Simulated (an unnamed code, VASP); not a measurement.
One calculation of WSeS, two programs

File INCAR:

```
SYSTEM = WSeS
PREC = Accurate
ENCUT = 400
EDIFF = 1E-6
ISMEAR = 0
SIGMA = 0.04
LREAL = .False.
LASPH = .True.
NELM = 120
ALGO = Normal
ISIF = 2
LWAVE = .False.
LCHARG = .True.
LDIPOL = .True.
IDIPOL = 3
DIPOL = 0.5 0.5 0.618
GGA = PS
IVDW = 12
LELF = .True.
LVHAR = .True.
LVACPOTAV = .True.
NBANDS = 20
GGA_COMPAT = .False.
NELMDL = -8
```

The input KPOINTS:

```
regular mesh
0
Gamma
  12 12 1
  0 0 0
```

Contents of POSCAR:

```
WSeS
1.0
    3.1524280129      0.0000000000      0.0000000000
   -1.5762140065      2.7300827428      0.0000000000
    0.0000000000      0.0000000000     24.5400000000
S W Se
1 1 1
Direct
    0.3333333333      0.6666666667      0.5530662572
    0.0000000000      0.0000000000      0.6160723981
    0.3333333333      0.6666666667      0.6863121277
```

Input for the unnamed code:

```yaml
crystal:
  lattice:
    - [3.1524280129, 0.0, 0.0]
    - [-1.5762140065, 2.7300827428, 0.0]
    - [0.0, 0.0, 24.54]
  atoms:
    - { symbol: S, position: [0.3333333333, 0.6666666667, 0.5530662572] }
    - { symbol: W, position: [0.0, 0.0, 0.6160723981] }
    - { symbol: Se, position: [0.3333333333, 0.6666666667, 0.6863121277] }
basis:
  ecutwfc: 420
kpoints:
  mp_grid: { grid: [12, 12, 1] }
hamiltonian:
  xc: pbesol
  dispersion: d3bj
scf:
  occupations: { method: gaussian, width: 0.04 }
  n_extra_bands: 7
  max_iter: 160
output:
  forces: true
  eigenvalues: true
  write_density: true
  write_potential: true
  elf: true
  volumetric_format: npy
efield:
  axis: 3
  dipole_correction: true
```

Alike in both runs: task single point; functional PBEsol; dispersion D3(BJ); k mesh 12 × 12 × 1; occupations gaussian, width 0.04 eV; no spin polarisation.

```csv
,VASP,unnamed code
version,VASP 6.6.1,unnamed code
potentials or method,"VASP PAW PBE potentials, release 64 (S, W_sv, Se), cutoff 400 eV","scalar-relativistic, plane waves, PAW"
valence electrons in the cell,26,36
```

|  | VASP | unnamed code | unnamed code less VASP |
| --- | --- | --- | --- |
| gap on the k mesh at the Fermi level (eV) | 1.75 | 1.75 | -0.001 |
| least direct gap on the mesh (eV) | 2.08 | 2.07 | 0.000 |
| rms of the force components (eV/Å) | 0.050 | 0.040 | -0.0099 |

VASP's potentials were made for PBE, not for PBEsol. Atom by atom the forces differ by 0.028 eV/Å (rms over components). VASP's potentials hold 26 valence electrons a cell and the unnamed code's 36, so a difference there can come from the potentials and not from the codes. The unnamed code's warnings: xc potential rough in thin density.

Spin-orbit coupling is off throughout.

How long it took:

- unnamed code: 5 s of wall time on 2 threads of an Intel Xeon Platinum 8488C (Sapphire Rapids), started by `dft run input.yaml --threads 2 --pin off --max-ram 5120MiB --backend cpu --events-out ev --progress --plain --runs-dir out`.

Each time is that of a single run on a host shared with other jobs, which can slow it. A run may also have computed things that aren't shown. The unnamed code was a development build.
